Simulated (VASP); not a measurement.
# Rb2LaFeF6 (Fm-3m) in VASP: single point with PBE

Aim: the single point of Rb2LaFeF6 with PBE.

Everything below comes from runs of VASP 6.6.1. Logs are shortened: lines on timing, memory, paths and dates and some standing lists are left out, and cuts for length are marked.

### 1 The cell of the first run

Symmetry: Fm-3m, No. 225, cubic system. Conventional cell: a = 8.777 Å, b = 8.777 Å, c = 8.777 Å, α = 90.00°, β = 90.00°, γ = 90.00°. Fe (site symmetry m-3m) has 6 F at 1.89 Å within 2.5 Å. F (site symmetry 4mm) has 1 Fe at 1.89 Å and 1 La at 2.50 Å within 2.5 Å. Rb (site symmetry -43m) has 12 F at 3.12 Å and 4 Fe at 3.80 Å and 4 La at 3.80 Å within 4.1 Å. Within 3.3 Å of La (site symmetry m-3m) lie 6 F at 2.50 Å.

### 2 Single point, PBE

INCAR reads:

```
ALGO = Normal
EDIFF = 1E-6
ENCUT = 600
GGA = PE
GGA_COMPAT = F
ISIF = 2
ISMEAR = -1
LASPH = T
LCHARG = F
LMAXMIX = 6
LREAL = F
LWAVE = F
NBANDS = 50
NELM = 200
PREC = Accurate
SIGMA = 0.1
```

KPOINTS reads:

```
k-points
0
Gamma
  7 7 7
```

POSCAR reads:

```
Rb2LaFeF6
1.0
    0.0000000000      4.3885890000      4.3885890000
    4.3885890000      0.0000000000      4.3885890000
    4.3885890000      4.3885890000      0.0000000000
Fe F Rb La
1 6 2 1
Direct
    0.0000000000      0.0000000000      0.0000000000
    0.7843000000      0.2157000000      0.2157000000
    0.2157000000      0.7843000000      0.2157000000
    0.2157000000      0.7843000000      0.7843000000
    0.7843000000      0.2157000000      0.7843000000
    0.2157000000      0.2157000000      0.7843000000
    0.7843000000      0.7843000000      0.2157000000
    0.2500000000      0.2500000000      0.2500000000
    0.7500000000      0.7500000000      0.7500000000
    0.5000000000      0.5000000000      0.5000000000
```

Potentials or basis: VASP PAW PBE potentials, release 64 (Fe, F, Rb_sv, La).

Started as:

```sh
$ cat potpaw_PBE.64/Fe/POTCAR potpaw_PBE.64/F/POTCAR potpaw_PBE.64/Rb_sv/POTCAR potpaw_PBE.64/La/POTCAR > POTCAR
$ mpirun -np 1 vasp_std > vasp.out
```

OUTCAR:

```text
EDIFF = 1E-6
   ENCUT = 600
   GGA = PE
   ISIF = 2
   ISMEAR = -1
   LASPH = T
   LREAL = F
   NELM = 200
   PREC = Accurate

 ion  position               nearest neighbor table
   1  0.000  0.000  0.000-   2 1.89   3 1.89   4 1.89   5 1.89   6 1.89   7 1.89   9 3.80   9 3.80
                             9 3.80   8 3.80   9 3.80   8 3.80   8 3.80   8 3.80
   2  0.784  0.216  0.216-   1 1.89  10 2.50   9 3.12   8 3.12   9 3.12   8 3.12
   3  0.216  0.784  0.216-   1 1.89  10 2.50   9 3.12   8 3.12   9 3.12   8 3.12
   4  0.216  0.784  0.784-   1 1.89  10 2.50   9 3.12   9 3.12   8 3.12   8 3.12
   5  0.784  0.216  0.784-   1 1.89  10 2.50   9 3.12   9 3.12   8 3.12   8 3.12
   6  0.216  0.216  0.784-   1 1.89  10 2.50   9 3.12   8 3.12   9 3.12   8 3.12
   7  0.784  0.784  0.216-   1 1.89  10 2.50   9 3.12   9 3.12   8 3.12   8 3.12
   8  0.250  0.250  0.250-   2 3.12   5 3.12   7 3.12   3 3.12   4 3.12   7 3.12   4 3.12   5 3.12
                             6 3.12   2 3.12   3 3.12   6 3.12   1 3.80   1 3.80   1 3.80   1 3.80
   9  0.750  0.750  0.750-   4 3.12   5 3.12   7 3.12   2 3.12   3 3.12   7 3.12   2 3.12   5 3.12
                             6 3.12   3 3.12   4 3.12   6 3.12   1 3.80  10 3.80  10 3.80   1 3.80
  10  0.500  0.500  0.500-   2 2.50   3 2.50   4 2.50   5 2.50   6 2.50   7 2.50   8 3.80   8 3.80
                             8 3.80   8 3.80   9 3.80   9 3.80   9 3.80   9 3.80

  LATTYP: Found a face centered cubic cell.
 ALAT       =     8.7771780000

  Lattice vectors:

 A1 = (   0.0000000000,   4.3885890000,   4.3885890000)
 A2 = (   4.3885890000,   0.0000000000,   4.3885890000)
 A3 = (   4.3885890000,   4.3885890000,   0.0000000000)

Analysis of symmetry for initial positions (statically):
=====================================================================
 Subroutine PRICEL returns:
 Original cell was already a primitive cell.

 Routine SETGRP: Setting up the symmetry group for a
 face centered cubic supercell.

 Subroutine GETGRP returns: Found 48 space group operations
 (whereof 48 operations were pure point group operations)
 out of a pool of 48 trial point group operations.

The static configuration has the point symmetry O_h .

Analysis of symmetry for dynamics (positions and initial velocities):
=====================================================================
 Subroutine PRICEL returns:
 Original cell was already a primitive cell.

 Routine SETGRP: Setting up the symmetry group for a
 face centered cubic supercell.

 Subroutine GETGRP returns: Found 48 space group operations
 (whereof 48 operations were pure point group operations)
 out of a pool of 48 trial point group operations.

The dynamic configuration has the point symmetry O_h .

 Subroutine INISYM returns: Found 48 space group operations
 (whereof 48 operations are pure point group operations),
 and found     1 'primitive' translations

----------------------------------------------------------------------------------------

                                     Primitive cell

  volume of cell :     169.0459

  direct lattice vectors                    reciprocal lattice vectors
     0.000000000  4.388589000  4.388589000    -0.113931835  0.113931835  0.113931835
     4.388589000  0.000000000  4.388589000     0.113931835 -0.113931835  0.113931835
     4.388589000  4.388589000  0.000000000     0.113931835  0.113931835 -0.113931835

  length of vectors
     6.206402083  6.206402083  6.206402083     0.197335728  0.197335728  0.197335728

  position of ions in fractional coordinates (direct lattice)
     0.000000000  0.000000000  0.000000000
     0.784300000  0.215700000  0.215700000
     0.215700000  0.784300000  0.215700000
     0.215700000  0.784300000  0.784300000
     0.784300000  0.215700000  0.784300000
     0.215700000  0.215700000  0.784300000
     0.784300000  0.784300000  0.215700000
     0.250000000  0.250000000  0.250000000
     0.750000000  0.750000000  0.750000000
     0.500000000  0.500000000  0.500000000

  ion indices of the primitive-cell ions
   primitive index   ion index
                 1           1
                 2           2
                 3           3
                 4           4
                 5           5
                 6           6
                 7           7
                 8           8
                 9           9
                10          10

----------------------------------------------------------------------------------------

 KPOINTS: k-points

Automatic generation of k-mesh.
 Grid dimensions read from file:
 generate k-points for:    7    7    7

 Generating k-lattice:

  Cartesian coordinates                     Fractional coordinates (reciprocal lattice)
    -0.016275976  0.016275976  0.016275976     0.142857143  0.000000000  0.000000000
     0.016275976 -0.016275976  0.016275976     0.000000000  0.142857143  0.000000000
     0.016275976  0.016275976 -0.016275976     0.000000000  0.000000000  0.142857143

  Length of vectors
     0.028190818  0.028190818  0.028190818

  Shift w.r.t. Gamma in fractional coordinates (k-lattice)
     0.000000000  0.000000000  0.000000000

 Subroutine IBZKPT returns following result:
 ===========================================

 Found     20 irreducible k-points:

 Following reciprocal coordinates:
            Coordinates               Weight
  0.000000  0.000000  0.000000      1.000000
  0.142857  0.000000  0.000000      8.000000
  0.285714  0.000000  0.000000      8.000000
  0.428571  0.000000  0.000000      8.000000
  0.142857  0.142857  0.000000      6.000000
  0.285714  0.142857  0.000000     24.000000
[... 12 lines left out ...]
 -0.428571  0.428571  0.142857     24.000000
 -0.285714  0.428571  0.142857     24.000000
   k-points           NKPTS =     20   k-points in BZ     NKDIM =     20   number of bands    NBANDS=     50
   number of dos      NEDOS =    301   number of ions     NIONS =     10
   total plane-waves  NPLWV = 125000
   dimension x,y,z NGX =    50 NGY =   50 NGZ =   50
   dimension x,y,z NGXF=   100 NGYF=  100 NGZF=  100
   ions per type =               1   6   2   1
   NGX,Y,Z   is equivalent  to a cutoff of  13.39, 13.39, 13.39 a.u.
   NGXF,Y,Z  is equivalent  to a cutoff of  26.79, 26.79, 26.79 a.u.
 SYSTEM =  unknown system
   PREC   = accura    normal or accurate (medium, high low for compatibility)
   ISTART =      0    job   : 0-new  1-cont  2-samecut
   ICHARG =      2    charge: 1-file 2-atom 10-const
   ISPIN  =      1    spin polarized calculation?
   LNONCOLLINEAR =      F non collinear calculations
   LSORBIT =      F    spin-orbit coupling
   LASPH  =      T    aspherical Exc in radial PAW
   ENCUT  =  600.0 eV  44.10 Ry    6.64 a.u.  12.40 12.40 12.40*2*pi/ulx,y,z
   NELM   =    200;   NELMIN=  2; NELMDL= -5     # of ELM steps
   EDIFF  = 0.1E-05   stopping-criterion for ELM
   LREAL  =      F    real-space projection
   EDIFFG = 0.1E-04   stopping-criterion for IOM
   NSW    =      0    number of steps for IOM
   IBRION =     -1    ionic relax: 0-MD 1-quasi-New 2-CG
   NFREE  =      0    steps in history (QN), initial steepest desc. (CG)
   ISIF   =      2    stress and relaxation
   ISYM   =      2    0-nonsym 1-usesym 2-fastsym
   POTIM  = 0.5000    time-step for ionic-motion
   TEBEG  =    0.0;   TEEND  =   0.0 temperature during run
   PSTRESS=    0.0 pullay stress
   NELECT =      79.0000    total number of electrons
   NUPDOWN=      -1.0000    fix difference up-down
   EMIN   =  10.00;   EMAX   =-10.00  energy-range for DOS
   EFERMI =   0.00;   METHOD = LEGACY
   ISMEAR =    -1;   SIGMA  =   0.10  broadening in eV -4-tet -1-fermi 0-gaus
   EFERMI_NEDOS =   21; number of points for ismear=-14 and -15
   IALGO  =     38    algorithm
   IMIX   =      4    mixing-type and parameters
     AMIX     =   0.40;   BMIX     =  1.00
     AMIX_MAG =   1.60;   BMIX_MAG =  1.00
  volume/ion in A,a.u.               =      16.90       114.08
  Fermi-wavevector in a.u.,A,eV,Ry     =   1.270425  2.400755 21.959519  1.613979
  Thomas-Fermi vector in A             =   2.403413
   LORBIT       =      0    0 simple, 1 ext, 2 COOP (PROOUT), +10 PAW based schemes
   GGA     = PE    functional components
   LHFCALC =     F    Hartree Fock is set to
   AEXX    =    0.0000 exact exchange contribution
   IVDW    =     0    specifies the selected vdW correction
   LEPSILON=     F    determine dielectric tensor
   LRPA    =     F    only Hartree local field effects (RPA)
 non-spin polarized calculation
  energy-cutoff  :      600.00
  volume of cell :      169.05
 maximum number of plane-waves:      5685
 NGX is ok and might be reduce to    50
   NGX = 25   NGY = 25   NGZ = 25

 number of electron      78.9999981 magnetization

 Free energy of the ion-electron system (eV)
  ---------------------------------------------------
  ext. energy  EPLUGINS =         0.00000000
  ---------------------------------------------------
  free energy    TOTEN  =       -50.47059311 eV

  energy without entropy =      -50.17622741  energy(sigma->0) =      -50.32341026

 E-fermi :   6.0764     XC(G=0):  -9.3391

 val. band max:        5.9737009982   @ k =  -0.1429   0.1429   0.0000
 cond. band min:       6.0922760090   @ k =   0.0000   0.0000   0.0000
 fundamental gap:      0.1185750108
 Fermi energy:         6.0763916070

 k-point     1 :       0.0000    0.0000    0.0000
  band No.  band energies     occupation
      1     -28.8232      2.00000
      2     -23.7928      2.00000
      3     -23.7479      2.00000
      4     -20.7446      2.00000
      5     -20.5089      2.00000
      6     -20.5089      2.00000
[... 42 lines left out ...]
     49       6.6772      0.00490
     50       6.6772      0.00490

 k-point     2 :       0.1429    0.0000    0.0000
  band No.  band energies     occupation
      1     -28.8230      2.00000
      2     -23.7901      2.00000
      3     -23.7494      2.00000
      4     -20.7810      2.00000
      5     -20.5033      2.00000
      6     -20.5033      2.00000
[... 42 lines left out ...]
     49       6.6392      0.00716
     50       6.7079      0.00361

 k-point     3 :       0.2857    0.0000    0.0000
  band No.  band energies     occupation
      1     -28.8224      2.00000
      2     -23.7828      2.00000
      3     -23.7542      2.00000
      4     -20.8427      2.00000
      5     -20.4878      2.00000
      6     -20.4878      2.00000
[... 42 lines left out ...]
     49       6.5769      0.01332
     50       6.6859      0.00450

 k-point     4 :       0.4286    0.0000    0.0000
  band No.  band energies     occupation
      1     -28.8219      2.00000
      2     -23.7728      2.00000
      3     -23.7622      2.00000
      4     -20.8827      2.00000
      5     -20.4667      2.00000
      6     -20.4667      2.00000
[... 787 lines left out ...]
 k-point    19 :      -0.4286    0.4286    0.1429
  band No.  band energies     occupation
      1     -28.8215      2.00000
      2     -23.7723      2.00000
      3     -23.7604      2.00000
      4     -20.8484      2.00000
      5     -20.5130      2.00000
      6     -20.4983      2.00000
[... 42 lines left out ...]
     49       6.6733      0.00510
     50       6.6855      0.00451

 k-point    20 :      -0.2857    0.4286    0.1429
  band No.  band energies     occupation
      1     -28.8215      2.00000
      2     -23.7673      2.00000
      3     -23.7652      2.00000
      4     -20.8596      2.00000
      5     -20.5080      2.00000
      6     -20.5030      2.00000
[... 42 lines left out ...]
     49       6.6738      0.00507
     50       6.6887      0.00437

------------------------ aborting loop because EDIFF is reached ----------------------------------------

  FORCE on cell =-STRESS in cart. coord.  units (eV):
  Direction    XX          YY          ZZ          XY          YZ          ZX
  --------------------------------------------------------------------------------------
  -------------------------------------------------------------------------------------
  Total        4.7135350      4.7135350      4.7135350      0.0000000      0.0000000      0.0000000
  in kB       44.6737687     44.6737687     44.6737687      0.0000000      0.0000000      0.0000000
  external PRESSURE =      44.6737687 kB  Pullay stress =       0.0000000 kB

 VOLUME and BASIS-vectors are now :
 -----------------------------------------------------------------------------
  energy-cutoff  :      600.00
  volume of cell :      169.05
      direct lattice vectors                 reciprocal lattice vectors
     0.000000000  4.388589000  4.388589000    -0.113931835  0.113931835  0.113931835
     4.388589000  0.000000000  4.388589000     0.113931835 -0.113931835  0.113931835
     4.388589000  4.388589000  0.000000000     0.113931835  0.113931835 -0.113931835

 POSITION                                       TOTAL-FORCE (eV/Angst)
 -----------------------------------------------------------------------------------
      0.00000      0.00000      0.00000         0.000000      0.000000      0.000000
      1.89324      4.38859      4.38859         2.169399      0.000000      0.000000
      4.38859      1.89324      4.38859         0.000000      2.169399      0.000000
      6.88394      4.38859      4.38859        -2.169399      0.000000      0.000000
      4.38859      6.88394      4.38859         0.000000     -2.169399      0.000000
      4.38859      4.38859      1.89324         0.000000      0.000000      2.169399
      4.38859      4.38859      6.88394         0.000000      0.000000     -2.169399
      2.19429      2.19429      2.19429         0.000000      0.000000      0.000000
      6.58288      6.58288      6.58288         0.000000     -0.000000     -0.000000
      4.38859      4.38859      4.38859         0.000000      0.000000      0.000000
 -----------------------------------------------------------------------------------
    total drift:                                0.000000     -0.000000      0.000000

  FREE ENERGIE OF THE ION-ELECTRON SYSTEM (eV)
  ---------------------------------------------------
  free  energy   TOTEN  =       -50.4705931142 eV

  energy  without entropy=      -50.1762274113  energy(sigma->0) =      -50.32341026
```

It took 28 min on 1 thread of Intel Xeon 8259CL, shared host; peak memory 0.51 GiB.

What came out:

```
Free energy            : -50.4706 eV
Pressure               : 4.5 GPa
Largest force          : 2.169 eV/Å
Band gap on the k mesh : zero (an odd number of electrons rules out a gap without spin polarisation)
```

Forces in eV/Å, atoms in the order of the input:
```
Fe   0.000  0.000  0.000
F    2.169  0.000  0.000
F    0.000  2.169  0.000
F   -2.169  0.000  0.000
F    0.000 -2.169  0.000
F    0.000  0.000  2.169
F    0.000  0.000 -2.169
Rb   0.000  0.000  0.000
Rb   0.000  0.000  0.000
La   0.000  0.000  0.000
```

Caveat: the cell stands under pressure; spin-orbit coupling is left out, which moves the levels of the heavy elements; an odd number of electrons without spin polarisation forces a metal; a magnetic or distorted state may lie lower; the run has no spin polarisation; semilocal functionals often make such compounds metallic where correlation or magnetic order opens a gap, which also shifts bond lengths.

The gap in the log of VASP goes by the Fermi energy; the results here count the filled bands.